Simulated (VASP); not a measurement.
# Ga (Fm-3m) in VASP: further runs

The runs below take Ga through relaxation of cell and atoms, with PBEsol.

Program: VASP 6.6.1. These are calculated values, not measurements. Logs are shortened: lines on timing, memory, paths and dates and some standing lists are left out, and cuts for length are marked.

## Step 1: The cell of the first run

The structure is cubic, space group Fm-3m (No. 225). Conventional cell: a = 4.037 Å, b = 4.037 Å, c = 4.037 Å, α = 90.00°, β = 90.00°, γ = 90.00°. Within 3.8 Å of Ga (site symmetry m-3m) lie 12 Ga at 2.85 Å.

This isn't the form of Ga at room conditions, which is orthorhombic.

## Step 2: Relaxation of cell and atoms, PBEsol

Contents of INCAR:

```
SYSTEM = Ga
PREC = Accurate
ENCUT = 600
EDIFF = 1E-6
ISMEAR = 0
SIGMA = 0.1
LREAL = .False.
LASPH = .True.
NELM = 80
ALGO = Normal
ISIF = 3
LWAVE = .False.
LCHARG = .False.
GGA = PS
IBRION = 2
NSW = 80
EDIFFG = -0.01
```

Contents of KPOINTS:

```
Automatic mesh
0
Gamma
  18 18 18
  0 0 0
```

Contents of POSCAR:

```
Ga
1.0
    0.0000000000      2.0186898612      2.0186898612
    2.0186898612      0.0000000000      2.0186898612
    2.0186898612      2.0186898612      0.0000000000
Ga
1
Direct
    0.0000000000      0.0000000000      0.0000000000
```

Potentials or basis: VASP PAW PBE potentials, release 64 (Ga_d).

Started as:

```sh
$ cat potpaw_PBE.64/Ga_d/POTCAR > POTCAR
$ mpirun -np 1 vasp_std > vasp.out
```

OUTCAR:

```text
SYSTEM = Ga
   PREC = Accurate
   ENCUT = 600
   EDIFF = 1E-6
   ISMEAR = 0
   LREAL = .False.
   LASPH = .True.
   NELM = 80
   ISIF = 3
   GGA = PS
   IBRION = 2
   NSW = 80
   EDIFFG = -0.01

 ion  position               nearest neighbor table
   1  0.000  0.000  0.000-

  LATTYP: Found a face centered cubic cell.
 ALAT       =     4.0373797224

  Lattice vectors:

 A1 = (   0.0000000000,   2.0186898612,   2.0186898612)
 A2 = (   2.0186898612,   0.0000000000,   2.0186898612)
 A3 = (   2.0186898612,   2.0186898612,   0.0000000000)

Analysis of symmetry for initial positions (statically):
=====================================================================
 Subroutine PRICEL returns:
 Original cell was already a primitive cell.

 Routine SETGRP: Setting up the symmetry group for a
 face centered cubic supercell.

 Subroutine GETGRP returns: Found 48 space group operations
 (whereof 48 operations were pure point group operations)
 out of a pool of 48 trial point group operations.

The static configuration has the point symmetry O_h .

Analysis of symmetry for dynamics (positions and initial velocities):
=====================================================================
 Subroutine PRICEL returns:
 Original cell was already a primitive cell.

 Routine SETGRP: Setting up the symmetry group for a
 face centered cubic supercell.

 Subroutine GETGRP returns: Found 48 space group operations
 (whereof 48 operations were pure point group operations)
 out of a pool of 48 trial point group operations.

The dynamic configuration has the point symmetry O_h .

 Subroutine INISYM returns: Found 48 space group operations
 (whereof 48 operations are pure point group operations),
 and found     1 'primitive' translations

----------------------------------------------------------------------------------------

                                     Primitive cell

  volume of cell :      16.4528

  direct lattice vectors                    reciprocal lattice vectors
     0.000000000  2.018689861  2.018689861    -0.247685397  0.247685397  0.247685397
     2.018689861  0.000000000  2.018689861     0.247685397 -0.247685397  0.247685397
     2.018689861  2.018689861  0.000000000     0.247685397  0.247685397 -0.247685397

  length of vectors
     2.854858580  2.854858580  2.854858580     0.429003692  0.429003692  0.429003692

  position of ions in fractional coordinates (direct lattice)
     0.000000000  0.000000000  0.000000000

  ion indices of the primitive-cell ions
   primitive index   ion index
                 1           1

----------------------------------------------------------------------------------------

 KPOINTS: Automatic mesh

Automatic generation of k-mesh.
 Grid dimensions read from file:
 generate k-points for:   18   18   18

 Generating k-lattice:

  Cartesian coordinates                     Fractional coordinates (reciprocal lattice)
    -0.013760300  0.013760300  0.013760300     0.055555556  0.000000000  0.000000000
     0.013760300 -0.013760300  0.013760300     0.000000000  0.055555556  0.000000000
     0.013760300  0.013760300 -0.013760300     0.000000000  0.000000000  0.055555556

  Length of vectors
     0.023833538  0.023833538  0.023833538

  Shift w.r.t. Gamma in fractional coordinates (k-lattice)
     0.000000000  0.000000000  0.000000000

 Subroutine IBZKPT returns following result:
 ===========================================

 Found    195 irreducible k-points:

 Following reciprocal coordinates:
            Coordinates               Weight
  0.000000  0.000000  0.000000      1.000000
  0.055556  0.000000  0.000000      8.000000
  0.111111  0.000000  0.000000      8.000000
  0.166667  0.000000  0.000000      8.000000
  0.222222  0.000000  0.000000      8.000000
  0.277778  0.000000  0.000000      8.000000
[... 16 lines left out ...]
 -0.277778  0.055556  0.000000     24.000000
 -0.222222  0.055556  0.000000     24.000000
 [... further k-points ...]
   k-points           NKPTS =    195   k-points in BZ     NKDIM =    195   number of bands    NBANDS=     10
   number of dos      NEDOS =    301   number of ions     NIONS =      1
   total plane-waves  NPLWV =  13824
   dimension x,y,z NGX =    24 NGY =   24 NGZ =   24
   dimension x,y,z NGXF=    48 NGYF=   48 NGZF=   48
   ions per type =               1
   NGX,Y,Z   is equivalent  to a cutoff of  13.98, 13.98, 13.98 a.u.
   NGXF,Y,Z  is equivalent  to a cutoff of  27.95, 27.95, 27.95 a.u.
 SYSTEM =  Ga
   PREC   = accura    normal or accurate (medium, high low for compatibility)
   ISTART =      0    job   : 0-new  1-cont  2-samecut
   ICHARG =      2    charge: 1-file 2-atom 10-const
   ISPIN  =      1    spin polarized calculation?
   LNONCOLLINEAR =      F non collinear calculations
   LSORBIT =      F    spin-orbit coupling
   LASPH  =      T    aspherical Exc in radial PAW
   ENCUT  =  600.0 eV  44.10 Ry    6.64 a.u.   5.70  5.70  5.70*2*pi/ulx,y,z
   NELM   =     80;   NELMIN=  2; NELMDL= -5     # of ELM steps
   EDIFF  = 0.1E-05   stopping-criterion for ELM
   LREAL  =      F    real-space projection
   EDIFFG = -.1E-01   stopping-criterion for IOM
   NSW    =     80    number of steps for IOM
   IBRION =      2    ionic relax: 0-MD 1-quasi-New 2-CG
   NFREE  =      1    steps in history (QN), initial steepest desc. (CG)
   ISIF   =      3    stress and relaxation
   ISYM   =      2    0-nonsym 1-usesym 2-fastsym
   POTIM  = 0.5000    time-step for ionic-motion
   TEBEG  =    0.0;   TEEND  =   0.0 temperature during run
   PSTRESS=    0.0 pullay stress
   NELECT =      13.0000    total number of electrons
   NUPDOWN=      -1.0000    fix difference up-down
   EMIN   =  10.00;   EMAX   =-10.00  energy-range for DOS
   EFERMI =   0.00;   METHOD = LEGACY
   ISMEAR =     0;   SIGMA  =   0.10  broadening in eV -4-tet -1-fermi 0-gaus
   EFERMI_NEDOS =   21; number of points for ismear=-14 and -15
   IALGO  =     38    algorithm
   IMIX   =      4    mixing-type and parameters
     AMIX     =   0.40;   BMIX     =  1.00
     AMIX_MAG =   1.60;   BMIX_MAG =  1.00
  volume/ion in A,a.u.               =      16.45       111.03
  Fermi-wavevector in a.u.,A,eV,Ry     =   1.513479  2.860060 31.165752  2.290618
  Thomas-Fermi vector in A             =   2.623264
   LORBIT       =      0    0 simple, 1 ext, 2 COOP (PROOUT), +10 PAW based schemes
   GGA     = PS    functional components
   LHFCALC =     F    Hartree Fock is set to
   AEXX    =    0.0000 exact exchange contribution
   IVDW    =     0    specifies the selected vdW correction
   LEPSILON=     F    determine dielectric tensor
   LRPA    =     F    only Hartree local field effects (RPA)
 conjugate gradient relaxation of ions
 non-spin polarized calculation
 Gauss-broadening in eV      SIGMA  =   0.10
  energy-cutoff  :      600.00
  volume of cell :       16.45
 maximum number of plane-waves:       568
   NGX = 11   NGY = 11   NGZ = 11

--------------------------------------- Ionic step        1  -------------------------------------------

 number of electron      13.0000005 magnetization

 Free energy of the ion-electron system (eV)
  ---------------------------------------------------
  ext. energy  EPLUGINS =         0.00000000
  ---------------------------------------------------
  free energy    TOTEN  =        -3.31178965 eV

  energy without entropy =       -3.30955018  energy(sigma->0) =       -3.31066992

------------------------ aborting loop because EDIFF is reached ----------------------------------------

  FORCE on cell =-STRESS in cart. coord.  units (eV):
  Direction    XX          YY          ZZ          XY          YZ          ZX
  --------------------------------------------------------------------------------------
  -------------------------------------------------------------------------------------
  Total        0.5755049      0.5755049      0.5755049      0.0000000     -0.0000000     -0.0000000
  in kB       56.0429230     56.0429230     56.0429230      0.0000000     -0.0000000     -0.0000000
  external PRESSURE =      56.0429230 kB  Pullay stress =       0.0000000 kB
[... 55 lines left out ...]
  energy  without entropy=       -3.3317654100  energy(sigma->0) =       -3.33270533

--------------------------------------- Ionic step        3  -------------------------------------------

 number of electron      12.9999991 magnetization

 Free energy of the ion-electron system (eV)
  ---------------------------------------------------
  ext. energy  EPLUGINS =         0.00000000
  ---------------------------------------------------
  free energy    TOTEN  =        -3.33369292 eV

  energy without entropy =       -3.33182263  energy(sigma->0) =       -3.33275777

 E-fermi :   6.0393     XC(G=0): -11.4469

 val. band max:        6.0259606005   @ k =  -0.3333   0.0556   0.0000
 cond. band min:       6.0451839448   @ k =  -0.4444   0.3333   0.1111
 fundamental gap:      0.0192233443
 Fermi energy:         6.0392875315

 k-point     1 :       0.0000    0.0000    0.0000
  band No.  band energies     occupation
      1      -8.9281      2.00000
      2      -8.9281      2.00000
      3      -8.9281      2.00000
      4      -8.7869      2.00000
      5      -8.7869      2.00000
      6      -5.5510      2.00000
      7      18.8211      0.00000
      8      18.8212      0.00000
      9      18.8212      0.00000
     10      22.1326      0.00000
[... 287 lines left out ...]
 k-point    24 :      -0.2222    0.0556    0.0000
  band No.  band energies     occupation
      1      -8.9622      2.00000
      2      -8.8935      2.00000
      3      -8.8889      2.00000
      4      -8.7819      2.00000
      5      -8.7497      2.00000
      6      -3.9001      2.00000
      7      10.1602      0.00000
      8      15.5347      0.00000
      9      17.9716      0.00000
     10      21.0817      0.00000

 [... further k-points ...]
[... 5 lines left out ...]
  --------------------------------------------------------------------------------------
  -------------------------------------------------------------------------------------
  Total        0.0057896      0.0057896      0.0057896      0.0000000      0.0000000      0.0000000
  in kB        0.5212293      0.5212293      0.5212293      0.0000000      0.0000000      0.0000000
  external PRESSURE =       0.5212293 kB  Pullay stress =       0.0000000 kB
[... 16 lines left out ...]
  FREE ENERGIE OF THE ION-ELECTRON SYSTEM (eV)
  ---------------------------------------------------
  free  energy   TOTEN  =        -3.3336929168 eV

  energy  without entropy=       -3.3318226308  energy(sigma->0) =       -3.33275777

 reached required accuracy - stopping structural energy minimisation
```

Wall time 55 s (1 thread of Intel Xeon 8259CL, shared host); peak memory 0.18 GiB.

Results:

```
Free energy                           : -3.3337 eV
Relaxed volume                        : 17.80 Å³/atom
Relaxed cell                          : a = 2.931 Å, b = 2.931 Å, c = 2.931 Å, α = 60.00°, β = 60.00°, γ = 60.00°
Space group after relaxing (to 0.1 Å) : Fm-3m (No. 225)
Energy gained by relaxing             : 21.9 meV/atom
Ionic steps                           : 3
Pressure after relaxing               : 0.1 GPa
Band gap on the k mesh                : zero (an odd number of electrons rules out a gap without spin polarisation)
```

The path:
| step | energy change (eV) | largest force (eV/Å) | pressure (GPa) | volume (Å³) |
| --- | --- | --- | --- | --- |
| 1 | 0.0000 | 0.0000 | 5.60 | 16.45 |
| 2 | -0.0219 | 0.0000 | -0.21 | 17.86 |
| 3 | -0.0219 | 0.0000 | 0.05 | 17.80 |

Final structure:
```
Ga
1.0
     0.00000    2.07220    2.07220
     2.07220    0.00000    2.07220
     2.07220    2.07220    0.00000
Ga
1
Direct
  0.00000 0.00000 0.00000
```

Caveat: the PAW data sets were made with another functional, which shifts forces and pressure a little.

## Step 3: Relaxation of cell and atoms, PBEsol

This run uses another cell than the first one, of 17.80 Å³/atom.

Contents of INCAR:

```
ALGO     = Normal         # electronic algorithm
EDIFF    = 1E-6           # SCF threshold, eV
EDIFFG   = -0.01          # ionic threshold
ENCUT    = 600            # plane-wave cutoff, eV
GGA      = PS             # functional
IBRION   = 2              # ionic algorithm
ISIF     = 3              # what is computed and relaxed
ISMEAR   = 0              # smearing method
LASPH    = T              # aspherical terms in the spheres
LCHARG   = F              # write CHGCAR
LREAL    = F              # projectors in reciprocal space
LWAVE    = F              # write WAVECAR
NELM     = 80             # most SCF steps
NSW      = 80             # ionic steps
PREC     = Accurate       # precision mode
SIGMA    = 0.1            # smearing width, eV
```

Contents of KPOINTS:

```
k-points
0
Gamma
  18 18 18
```

Contents of POSCAR:

```
Ga
1.0
    0.0000000000      2.0722494417      2.0722494417
    2.0722494417      0.0000000000      2.0722494417
    2.0722494417      2.0722494417      0.0000000000
Ga
1
Direct
    0.0000000000      0.0000000000      0.0000000000
```

Potentials or basis: VASP PAW PBE potentials, release 64 (Ga_d).

Started as:

```sh
$ cat potpaw_PBE.64/Ga_d/POTCAR > POTCAR
$ mpirun -np 1 vasp_std > vasp.out
```

It took 26 s on 1 thread of Intel Xeon 8259CL, shared host; peak memory 0.17 GiB.

The run converged. Its results:

```yaml
Free_energy: -3.3341 eV
Pressure_after_relaxing: -0.1 GPa
Band_gap_on_the_k_mesh: zero (an odd number of electrons rules out a gap without spin polarisation)
```

Final structure:
```yaml
crystal:
  lattice:
    - [0.00000, 2.07225, 2.07225]
    - [2.07225, 0.00000, 2.07225]
    - [2.07225, 2.07225, 0.00000]
  atoms:
    - { symbol: Ga, position: [0.00000, 0.00000, 0.00000] }
```

Levels at points of the mesh, in eV from the Fermi level:
```tsv
k point	band 4	band 5	band 6	band 7	band 8	band 9
(0.00, 0.00, 0.00)	-14.83	-14.83	-11.59	12.78	12.78	12.78
(0.50, 0.00, 0.00)	-14.71	-14.71	-5.09	-4.34	10.27	10.27
(0.50, 0.50, 0.00)	-14.68	-14.68	-2.84	-2.31	5.02	5.02
```

Caveat: the PAW data sets were made with another functional, which shifts forces and pressure a little.
